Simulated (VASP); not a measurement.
GaSb3: single point with PBEsol+D3(BJ)

The system is GaSb3.

```
Ga Sb
1.0
     0.00000    3.53808    3.58577
     3.53808    0.00000    3.58577
     3.53808    3.53808    0.00000
Ga Sb
1 3
Cartesian
  0.0000 0.0000 0.0000
  1.6881 1.7690 1.7929
  5.3880 5.3071 5.3787
  3.5381 3.5381 3.5858
```

This cell differs from its parent crystal: atoms displaced along a vibrational mode, the cell strained.

| Property | Result |
| --- | --- |
| Program | VASP 6.6.1 |
| Task | single point |
| Functional | PBEsol |
| Dispersion | D3(BJ) |
| Potentials or basis | VASP PAW PBE potentials, release 64 (Ga_d, Sb) |
| Cutoff | 520 eV |
| k mesh | 10 × 10 × 10 |
| Occupations | gaussian, width 0.15 eV |
| Spin | no spin polarisation |
| Dipole correction | no |
| Further INCAR settings | ALGO = Normal; EDIFF = 1e-07; NBANDS = 22 |

The pressure is 2.5 GPa. The largest force is 0.410 eV/Å. The band gap on the k mesh is zero (bands 14 and 15 overlap by 4.24 eV) and the dispersion energy per atom is -0.507 eV.

Forces in eV/Å, atoms in the order of the input:
```
Ga   0.000  0.000  0.000
Sb   0.410  0.000  0.000
Sb  -0.410  0.000  0.000
Sb   0.000  0.000  0.000
```

Stress tensor (GPa, compression positive):
```
 2.96  0.00  0.00
 0.00  2.79 -0.79
 0.00 -0.79  1.90
```

Levels at points of the mesh, in eV from the Fermi level:
```tsv
k point	band 12	band 13	band 14	band 15	band 16	band 17
(0.00, 0.00, 0.00)	-2.89	-2.73	-2.51	-2.43	-1.25	-0.82
(0.50, 0.00, 0.00)	-3.35	-2.93	0.15	0.28	2.32	2.60
(0.00, 0.00, 0.50)	-3.26	-2.76	-0.10	0.46	2.15	2.28
(0.50, 0.50, 0.00)	1.31	1.36	1.41	1.80	2.01	2.19
(0.50, 0.00, 0.50)	1.17	1.22	1.48	1.63	2.02	2.12
(0.00, 0.50, 0.50)	1.18	1.24	1.45	1.55	2.02	2.32
```

Wall time 4 min on 1 thread of Intel(R) Xeon(R) 6975P-C (Granite Rapids), on a shared host, peak memory 0.64 GiB.

Caveat: the cell differs from its parent crystal (atoms displaced along a vibrational mode, the cell strained); the PAW data sets were made with another functional, which shifts forces and pressure a little; spin-orbit coupling is left out, which moves the levels of the heavy elements.
